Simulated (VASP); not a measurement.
**BP: single point with PBE**

BP:

```
B P
1.0
     6.15982    0.00000    0.00000
    -3.07991    5.33456    0.00000
     0.00000    0.00000    5.01457
B P
8 8
Direct
  0.01177 0.01751 0.99708
  0.98048 0.96349 0.53937
  0.01856 0.50949 0.98472
  0.03031 0.51783 0.47311
  0.49950 0.97281 0.95580
  0.51504 0.00649 0.45541
  0.50705 0.49045 0.99118
  0.49110 0.49144 0.50037
  0.17833 0.33246 0.26505
  0.32228 0.16913 0.73391
  0.15974 0.84912 0.25041
  0.33118 0.65699 0.76317
  0.67881 0.33134 0.25621
  0.82339 0.17475 0.74003
  0.66760 0.83108 0.25540
  0.81988 0.66577 0.77174
```

```json
{
 "Program": "VASP 6.6.1",
 "Task": "single point",
 "Functional": "PBE",
 "Potentials or basis": "VASP PAW PBE potentials, release 64 (B, P)",
 "Cutoff": "520 eV",
 "k mesh": "3 × 3 × 4",
 "Occupations": "fermi-dirac, width 0.039 eV",
 "Spin": "no spin polarisation"
}
```

The pressure is 3.0 GPa, the largest force is 1.518 eV/Å and the band gap on the k mesh is zero (band 32 reaches 10.22 eV, above the bottom of band 33 at 8.96 eV).

Forces on the atoms (eV/Å):
```
B   -0.227  0.046  0.539
B   -0.282  0.822 -0.187
B   -0.788 -0.309 -0.368
B   -0.262 -0.513 -0.814
B   -0.229  0.799 -0.710
B   -0.438  0.325 -0.958
B   -0.113 -0.070  0.433
B    0.500 -0.097 -0.225
P   -0.490  0.301 -0.569
P    0.714 -0.714  1.134
P    0.894 -0.267  0.398
P   -0.400 -0.264 -0.120
P   -0.178  0.845  0.176
P    0.547 -0.394  0.841
P   -0.010  0.093  0.210
P    0.762 -0.603  0.220
```

Stress tensor (GPa, compression positive):
```
 0.23 -0.17 -2.07
-0.17  3.13 -0.84
-2.07 -0.84  5.62
```

Levels at points of the mesh, in eV from the Fermi level:
```tsv
k point	band 29	band 30	band 31	band 32	band 33	band 34	band 35	band 36
(0.00, 0.00, 0.00)	0.09	0.24	0.37	0.51	0.77	0.92	0.96	1.05
(0.00, 0.00, 0.50)	-1.08	-0.77	-0.65	-0.49	-0.30	-0.25	-0.13	-0.06
```

It took 4.3 min on 1 thread of AMD EPYC 7R43 64-Core Processor (Zen 3) (shared host), peak memory 0.28 GiB.

Caveat: the k points lie up to 0.39 Å⁻¹ apart; forces of over 1 eV/Å act on the atoms, so gaps and moduli don't describe the material at rest.
